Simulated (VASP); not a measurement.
A run of VASP 6.6.1 is set up as follows.

The input INCAR:

```
PREC = Accurate
ENCUT = 520
EDIFF = 1E-6
ISMEAR = 0
SIGMA = 0.1
LREAL = False
LASPH = True
NELM = 120
ALGO = Normal
ISIF = 2
LWAVE = False
LCHARG = True
LDIPOL = True
IDIPOL = 3
DIPOL = 0.5 0.5 0.336
GGA = PE
LELF = True
LVHAR = True
LVACPOTAV = True
NBANDS = 17
GGA_COMPAT = False
NELMDL = -8
```

File KPOINTS:

```
Automatic mesh
0
Gamma
  9 7 1
```

Contents of POSCAR:

```
Al4O
1.0
    2.8567582918      0.0000000000      0.0000000000
    0.0000000000      4.0400663207      0.0000000000
    0.0000000000      0.0000000000     19.7432786975
Al O
4 1
Direct
    0.5000000000      0.5000000000      0.2026005944
    0.0000000000      0.0000000000      0.2749482105
    0.5000000000      0.5000000000      0.3495466415
    0.0000000000      0.0000000000      0.4175232910
    0.5000000000      0.4000000000      0.4370773269
```

Potentials or basis: VASP PAW PBE potentials, release 64 (Al, O).

The run is started by

```console
$ cat potpaw_PBE.64/Al/POTCAR potpaw_PBE.64/O/POTCAR > POTCAR
$ mpirun -np 1 vasp_std > vasp.out
```

Question: Predict the largest force.

Answer: 2.325 eV/Å.

Question: What does it give for the band gap on the k mesh?

Answer: Zero (bands 9 and 10 overlap by 0.64 eV).

Forces on the atoms (eV/Å):
```
Al   0.000  0.042  0.127
Al   0.000  0.104  0.068
Al   0.000  0.400 -0.823
Al   0.000  1.780  0.590
O    0.000 -2.325  0.039
```

Timing: the PBE single point behind this (5 atoms in its input) took 1.9 min (wall time) on one MPI rank of Intel Xeon 8481C. The host was shared with other jobs.
